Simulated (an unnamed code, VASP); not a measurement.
**Two plane-wave programs on GaN**

Contents of INCAR:

```
SYSTEM = GaN
PREC = Accurate
ENCUT = 600
EDIFF = 1E-6
ISMEAR = 0
SIGMA = 0.02
LREAL = .False.
LASPH = .True.
NELM = 80
ALGO = Normal
ISIF = 3
LWAVE = .False.
LCHARG = .False.
GGA = CA
IBRION = 2
NSW = 100
EDIFFG = -0.002
```

The input KPOINTS:

```
Automatic mesh
0
Gamma
  10 10 10
  0 0 0
```

POSCAR

```
GaN
1.0
    0.0000000000      2.2535006100      2.2535006100
    2.2535006100      0.0000000000      2.2535006100
    2.2535006100      2.2535006100      0.0000000000
Ga N
1 1
Direct
    0.0000000000      0.0000000000      0.0000000000
    0.2500000000      0.2500000000      0.2500000000
```

Input for the unnamed code:

```yaml
crystal:
  lattice:
    - [0.0, 2.25350061, 2.25350061]
    - [2.25350061, 0.0, 2.25350061]
    - [2.25350061, 2.25350061, 0.0]
  atoms:
    - { symbol: Ga, position: [0.0, 0.0, 0.0] }
    - { symbol: "N", position: [0.25, 0.25, 0.25] }
basis:
  ecutwfc: 420
kpoints:
  mp_grid: { grid: [10, 10, 10] }
hamiltonian:
  xc: lda
  pseudopotentials: { kind: paw, paw: { folder: soft_1 } }
scf:
  occupations: { method: gaussian, width: 0.02 }
output:
  forces: true
  stress: true
  eigenvalues: true
relax:
  adjacent_minimum: "off"
  f_tol: 0.002
  max_steps: 80
  cell: { stress_tol: 0.02 }
```

Alike in both runs: task relaxation of cell and atoms; functional LDA; k mesh 10 × 10 × 10; occupations gaussian, width 0.02 eV; no spin polarisation.

|  | VASP | unnamed code |
| --- | --- | --- |
| version | VASP 6.6.1 | unnamed code |
| potentials or method | VASP PAW LDA potentials, release 64 (Ga_d, N), cutoff 600 eV | scalar-relativistic, plane waves, PAW |
| valence electrons in the cell | 18 | 18 |

|  | VASP | unnamed code | unnamed code less VASP |
| --- | --- | --- | --- |
| gap on the k mesh at the Fermi level, each at its own relaxed structure (eV) | 1.94 | 1.96 | +0.022 |
| relaxed volume (Å³/atom) | 11.11 | 11.05 | -0.057 |
| relaxed cell length with the largest relative difference (Å) | 3.156 | 3.150 | -0.0054 |

LDA's correlation is that of Perdew and Zunger in VASP and of Perdew and Wang (1992) in the unnamed code.

Cost of the runs:

- unnamed code: 5.8 s of wall time on 2 threads of an Intel Xeon 6975P-C (Granite Rapids), started by `dft run input.yaml --threads 2 --pin off --max-ram 6144MiB --backend cpu --events-out ev --progress --plain --runs-dir out`.

Each time is that of a single run on a shared host, so it is rough. The unnamed code's time covers its whole relaxation, of 7 steps. The unnamed code was a development build. These times show the scale of the cost.
